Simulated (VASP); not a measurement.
Runs of VASP 6.6.1 on HfO2. The structure is that of space group Fm-3m (No. 225), or close to it. The cells are those of the table. 

| task | cell | smearing | gap on the mesh (eV) | pressure (GPa) | relaxed volume (Å³/atom) |
| --- | --- | --- | --- | --- | --- |
| single point | a = 3.605 Å, angles 60.0°, 3 atoms | gaussian 0.02 eV | 3.76 | -3.9 | - |
| single point | a = 3.604 Å, angles 60.0°, 3 atoms | gaussian 0.1 eV | 3.76 | (a) | - |
| relaxation of cell and atoms | relaxed from a = 3.558 Å, angles 60.0°, 3 atoms | gaussian 0.1 eV | 3.80 | 0.0 | 10.87 |
| relaxation of cell and atoms | relaxed from a = 3.604 Å, angles 60.0°, 3 atoms | gaussian 0.02 eV | 3.80 | 0.0 | 10.87 |

Alike in all rows: level PBE; potentials or basis VASP PAW PBE potentials, release 64 (Hf_pv, O); no spin polarisation; k mesh 8 × 8 × 8; cutoff (eV) 600.

Question: Estimate the missing entries.

Answer: (a) -3.7.

Caveats: spin-orbit coupling is left out, which moves the levels of the heavy elements; the cell stands under tension (at least some runs).

A k mesh can miss the band edges, and the runs leave out spin-orbit coupling on Hf.

Wall times with 3 atoms in the input: PBE single point (2 runs), 19 to 26 s each; PBE cell relaxation (2 runs), 55 to 57 s each. They ran on one MPI rank of Intel Xeon (Emerald Rapids) or Intel Xeon 8481C. Launch command: `mpirun -np 1 vasp_std > vasp.out`. Each time covers all that its run computed. The hosts were shared with other jobs.
